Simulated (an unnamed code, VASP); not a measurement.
# Hf in VASP and in the unnamed code

The input INCAR:

```
PREC = Accurate
ENCUT = 520
EDIFF = 1E-6
ISMEAR = -1
SIGMA = 0.1
LREAL = F
LASPH = T
NELM = 60
ALGO = Normal
ISIF = 2
LWAVE = F
LCHARG = F
NBANDS = 17
```

The input KPOINTS:

```
Automatic mesh
0
Gamma
  9 9 5
```

The input POSCAR:

```
Hf
1.0
    3.1183974891      0.0000000000      0.0000000000
   -1.5591987445      2.7006114446      0.0000000000
    0.0000000000      0.0000000000      4.9475473504
Hf
2
Direct
    0.3333333333      0.6666666667      0.2500000000
    0.6666666667      0.3333333333      0.7500000000
```

Input for the unnamed code:

```yaml
crystal:
  lattice:
    - [3.1183974891, 0.0, 0.0]
    - [-1.5591987445, 2.7006114446, 0.0]
    - [0.0, 0.0, 4.9475473504]
  atoms:
    - { symbol: Hf, position: [0.3333333333, 0.6666666667, 0.25] }
    - { symbol: Hf, position: [0.6666666667, 0.3333333333, 0.75] }
hamiltonian:
  xc: lda
  pseudopotentials:
    kind: paw
    paw:
      Hf: "pseudopotentials/Hf.paw"
basis:
  ecutwfc: 420
  fft_grid_basis: typed
kpoints:
  mp_grid: { grid: [9, 9, 5], shift: [0, 0, 0] }
magnetization:
  spin_polarized: false
scf:
  occupations: { method: fermi_dirac, width: 0.1 }
  lower_state_search: "off"
output:
  stress: true
```

Alike in both runs: task single point; functional LDA; k mesh 9 × 9 × 5; occupations fermi-dirac, width 0.1 eV; no spin polarisation.

```csv
,VASP,unnamed code
version,VASP 6.6.1,unnamed code
potentials or method,"VASP PAW LDA potentials, release 64 (Hf_pv), cutoff 520 eV","plane waves (420 eV) with PAW, scalar-relativistic"
valence electrons in the cell,20,52
```

VASP gave:

- pressure (GPa): 0.0
- traceless stress, the component that is largest in VASP (GPa): 0.29

Q: What did the unnamed code give for the same quantities?

A: Pressure (GPa): -0.1; traceless stress, the component that is largest in VASP (GPa): 0.27.

LDA's correlation is that of Perdew and Zunger in VASP and of Perdew and Wang (1992) in the unnamed code. VASP's potentials hold 20 valence electrons a cell and the unnamed code's 52, so a difference there can come from the potentials and not from the codes.

Spin-orbit coupling is off throughout.

How long it took:

- unnamed code: 1 s of wall time on 2 threads of an Arm Neoverse V2, started by `dft run input.yaml --threads 2 --pin off --max-ram 5120MiB --backend cpu --events-out ev --progress --plain --runs-dir out`.

Each time is that of a single run on a host shared with other jobs, which can slow it. A run may also have computed things that aren't shown. The unnamed code was a development build. These times show the scale of the cost.
